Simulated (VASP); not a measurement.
A run of VASP 6.6.1:

INCAR

```
PREC     = Accurate       # precision mode
ENCUT    = 520            # plane-wave cutoff, eV
EDIFF    = 1E-6           # SCF threshold, eV
ISMEAR   = -1             # smearing method
SIGMA    = 0.05           # smearing width, eV
LREAL    = Auto         
LASPH    = True           # aspherical terms in the spheres
NELM     = 150            # most SCF steps
ALGO     = Normal         # electronic algorithm
ISIF     = 2              # what is computed and relaxed
LWAVE    = False          # write WAVECAR
LCHARG   = False          # write CHGCAR
ISPIN    = 2              # spin polarisation
MAGMOM   = 0 0 0 0 0 0 0 0.25 0 0 0 0 0 0 0 0.25 0 0 0 0 0 0 0 0.25 0 0 0 0 0 0 0 0.25 0 0 0 0 0 0 0 0 0 0 0 0 0 0 0 0 0 0 0 0 0 0 0 0 0 0 0 0 0 0 0 # initial moments
LORBIT   = 11             # projections on sites
GGA      = PS             # functional
ISYM     = 0            
NBANDS   = 166            # bands
```

File KPOINTS:

```
Automatic mesh
0
Gamma
  1 1 1
  0.25 0.25 0.25
```

The input POSCAR:

```
B32N31
1.0
    7.2115910000      0.0000000000      0.0000000000
    0.0000000000      7.2115910000      0.0000000000
    0.0000000000      0.0000000000      7.2115910000
B N
32 31
Direct
    0.9999720000      0.0006260000      0.9997010000
    0.9996630000      0.0003050000      0.4997310000
    0.9997490000      0.5006720000      0.9994110000
    0.9989290000      0.5006360000      0.4996980000
    0.5000040000      0.0004350000      0.9994160000
    0.4999550000      0.9996040000      0.4996940000
    0.4999650000      0.5006470000      0.9986690000
    0.4886460000      0.4891780000      0.4878150000
    0.2497230000      0.2504130000      0.9986590000
    0.2485610000      0.2492360000      0.4986680000
    0.2506530000      0.7506470000      0.9987890000
    0.2509390000      0.7484110000      0.4987390000
    0.7500060000      0.2513010000      0.9988400000
    0.7477740000      0.2516010000      0.4987340000
    0.7500960000      0.7507650000      0.0005090000
    0.7519750000      0.7527580000      0.5044620000
    0.2497100000      0.9996520000      0.2494450000
    0.2506740000      0.9997530000      0.7496600000
    0.2484960000      0.4996360000      0.2482190000
    0.2509640000      0.4997130000      0.7474450000
    0.7499720000      0.9997680000      0.2503920000
    0.7500780000      0.0014480000      0.7497880000
    0.7478070000      0.4996360000      0.2505840000
    0.7523570000      0.5054070000      0.7522590000
    0.9989950000      0.2503950000      0.2494560000
    0.9991160000      0.2513430000      0.7496780000
    0.9990870000      0.7506280000      0.2504050000
    0.0007480000      0.7507290000      0.7497600000
    0.4989750000      0.2491560000      0.2481990000
    0.4990440000      0.2516240000      0.7474350000
    0.4989590000      0.7484430000      0.2505860000
    0.5049400000      0.7531070000      0.7522250000
    0.1248460000      0.1255250000      0.1245640000
    0.1240910000      0.1247630000      0.6240870000
    0.1240860000      0.6250480000      0.1238130000
    0.1253600000      0.6256040000      0.6246380000
    0.6243750000      0.1247460000      0.1237990000
    0.6249250000      0.1260270000      0.6246300000
    0.6249320000      0.6255950000      0.1250640000
    0.3746280000      0.3753060000      0.1231940000
    0.3724220000      0.3730790000      0.6229700000
    0.3754280000      0.8750040000      0.1245590000
    0.3790550000      0.8722970000      0.6238530000
    0.8743550000      0.3761120000      0.1245650000
    0.8716240000      0.3797150000      0.6238620000
    0.8749680000      0.8756220000      0.1256050000
    0.8754420000      0.8761170000      0.6258620000
    0.3746280000      0.1241740000      0.3743350000
    0.3754480000      0.1255790000      0.8739880000
    0.3722360000      0.6240000000      0.3718860000
    0.3790570000      0.6247940000      0.8713650000
    0.8743180000      0.1255350000      0.3751850000
    0.8749790000      0.1265140000      0.8746810000
    0.8715820000      0.6247180000      0.3787510000
    0.8756120000      0.6268430000      0.8753340000
    0.1235040000      0.3753150000      0.3743700000
    0.1249220000      0.3761560000      0.8739940000
    0.1248790000      0.8749720000      0.3751950000
    0.1258270000      0.8756350000      0.8746610000
    0.6233610000      0.3728400000      0.3718490000
    0.6241070000      0.3796610000      0.8713820000
    0.6240380000      0.8722930000      0.3787010000
    0.6261820000      0.8763520000      0.8753920000
```

Potentials or basis: VASP PAW PBE potentials, release 64 (B, N).

Command:

```bash
$ cat potpaw_PBE.64/B/POTCAR potpaw_PBE.64/N/POTCAR > POTCAR
$ mpirun -np 1 vasp_std > vasp.out
```

Hardware: 1 thread of AMD EPYC 7571, with other jobs on the host.

Problem. How long does it take, and how much memory?

Solution. It took 45 min on 1 thread of AMD EPYC 7571 (shared host), peak memory 0.67 GiB. Counts: scf iterations 16, k points 4.
